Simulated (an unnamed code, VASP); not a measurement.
BiOs3 in VASP and in the unnamed code

Contents of INCAR:

```
SYSTEM = BiOs3
  PREC = Accurate
  ENCUT = 520
  EDIFF = 1E-6
  ISMEAR = 0
  SIGMA = 0.1
  LREAL = .FALSE.
  LASPH = .TRUE.
  NELM = 100
  ALGO = Normal
  ISIF = 2
  LWAVE = .FALSE.
  LCHARG = .FALSE.
  GGA = PE
  NBANDS = 28
```

Contents of KPOINTS:

```
regular mesh
0
G
  6 6 6
  0 0 0
```

The input POSCAR:

```
BiOs3
1.0
   -1.9955085089      1.9955085089      4.4574995264
    1.9955085089     -1.9955085089      4.4574995264
    1.9955085089      1.9955085089     -4.4574995264
Bi Os
1 3
Direct
    0.0000000000      0.0000000000      0.0000000000
    0.5000000000      0.5000000000      0.0000000000
    0.2500000000      0.7500000000      0.5000000000
    0.7500000000      0.2500000000      0.5000000000
```

Input for the unnamed code:

```yaml
crystal:
  lattice:
    - [-1.9955085089, 1.9955085089, 4.4574995264]
    - [1.9955085089, -1.9955085089, 4.4574995264]
    - [1.9955085089, 1.9955085089, -4.4574995264]
  atoms:
    - { symbol: Bi, position: [0.0, 0.0, 0.0] }
    - { symbol: Os, position: [0.5, 0.5, 0.0] }
    - { symbol: Os, position: [0.25, 0.75, 0.5] }
    - { symbol: Os, position: [0.75, 0.25, 0.5] }
basis:
  ecutwfc: 420
kpoints:
  mp_grid: { grid: [6, 6, 6] }
hamiltonian:
  xc: pbe
scf:
  occupations: { method: gaussian, width: 0.1 }
  lower_state_search: "off"
output:
  forces: true
  stress: true
  eigenvalues: true
```

Alike in both runs: task single point; functional PBE; k mesh 6 × 6 × 6; occupations gaussian, width 0.1 eV; no spin polarisation.

|  | VASP | unnamed code |
| --- | --- | --- |
| version | VASP 6.6.1 | unnamed code |
| potentials or method | VASP PAW PBE potentials, release 64 (Bi_d, Os) | scalar-relativistic, plane waves, PAW |
| plane-wave cutoff (eV) | 520 | 420 |
| valence electrons in the cell | 39 | 63 |

|  | VASP | unnamed code | unnamed code less VASP |
| --- | --- | --- | --- |
| gap on the k mesh at the Fermi level (eV) | none | none | - |
| pressure (GPa) | -12.6 | -12.6 | +0.02 |
| traceless stress, the component that is largest in VASP (GPa) | -12.74 | -12.78 | -0.040 |

A gap of «none» marks a metal or a gap that the smearing closes. VASP's potentials hold 39 valence electrons a cell and the unnamed code's 63, so a difference there can come from the potentials and not from the codes.

The k mesh is coarse, so the values compare programs but aren't converged. Spin-orbit coupling is off throughout.

Run times:

- unnamed code: 1.3 s of wall time on 1 thread of an AMD EPYC 9B45 (Zen 5), started by `dft run input.yaml --threads 1 --pin off --max-ram 2560MiB --backend cpu --events-out ev --progress --plain --runs-dir out`.

Each run was timed once on a shared host, so it is rough. A time includes anything else that the run computed. The unnamed code was a development build. These times show the scale of the cost.
